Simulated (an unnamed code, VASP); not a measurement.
# W: VASP beside the unnamed code

```
W
1.0
    -1.59178    1.59775    1.59775
     1.59178   -1.58581    1.58581
     1.59178    1.58581   -1.58581
W
1
Direct
  0.00000 0.00000 0.00000
```

Change from the starting cell: strain +0.0075 x Voigt [0, 0, 0, 1, 0, 0], atoms carried along.

Alike in both runs: task single point; functional PBE; k mesh 26 × 26 × 26; occupations gaussian, width 0.15 eV; no spin polarisation.

```csv
,VASP,unnamed code
version,VASP 6.6.1,unnamed code
potentials or method,"VASP PAW PBE potentials, release 64 (W_sv)","scalar-relativistic, plane waves, PAW"
plane-wave cutoff (eV),500,420
valence electrons in the cell,14,14
```

VASP gave:

- gap on the k mesh at the Fermi level (eV): none
- pressure (GPa): 0.5
- traceless stress, the component that is largest in VASP (GPa): -1.08

**Question.** Which values does the unnamed code return?

**Answer.** gap on the k mesh at the Fermi level (eV): none; pressure (GPa): 0.0; traceless stress, the component that is largest in VASP (GPa): -1.07.

A gap of «none» marks a metal or a gap that the smearing closes. The functional is the same, so the differences come from potentials, cutoffs and numerics.

Neither program's run includes spin-orbit coupling.

Time and hardware:

|  | VASP | unnamed code |
| --- | --- | --- |
| wall time | not given | 18 s |
| run on | 1 core | 1 thread |
| processor | AMD EPYC 9R45 (Zen 5) | Arm Neoverse V2 |
| launch command | `mpirun -np 1 vasp_std > vasp.out` | `dft run input.yaml --threads 1 --pin off --max-ram 2560MiB --backend cpu --events-out ev --progress --plain --runs-dir out` |

Each run was timed once on a host shared with other jobs, which can slow it. A run may also have computed things that aren't shown. The unnamed code was a development build.
